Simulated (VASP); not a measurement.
Input of a VASP 6.6.1 run:

INCAR

```
SYSTEM = Sn
PREC = Accurate
ENCUT = 500
EDIFF = 1E-6
ISMEAR = 0
SIGMA = 0.1
LREAL = .FALSE.
LASPH = .TRUE.
NELM = 120
ALGO = Normal
ISIF = 2
LWAVE = .FALSE.
LCHARG = .TRUE.
GGA = PS
LELF = .TRUE.
LVHAR = .TRUE.
NBANDS = 13
GGA_COMPAT = .FALSE.
```

Contents of KPOINTS:

```
Automatic mesh
0
G
  16 16 16
  0 0 0
```

Contents of POSCAR:

```
Sn
1.0
   -1.4949273081      1.4949273081      1.4949273081
    1.4949273081     -1.4949273081      1.4949273081
    1.4949273081      1.4949273081     -1.4949273081
Sn
1
Direct
    0.0000000000      0.0000000000      0.0000000000
```

Potentials or basis: VASP PAW PBE potentials, release 64 (Sn_d).

Launch:

```sh
$ cat potpaw_PBE.64/Sn_d/POTCAR > POTCAR
$ mpirun -np 1 vasp_std > vasp.out
```

Problem. Predict the band gap on the k mesh.

Solution. Zero (bands 7 and 8 overlap by 17.23 eV).

Problem. Predict the pressure.

Solution. 190.4 GPa.

Caveat: the cell stands under pressure; the PAW data sets were made with another functional, which shifts forces and pressure a little; spin-orbit coupling is left out, which moves the levels of the heavy elements.

The PBEsol single point behind this needed 18 s (wall time) on one MPI rank of Intel Xeon 8481C. The host was shared, so the time is rough.
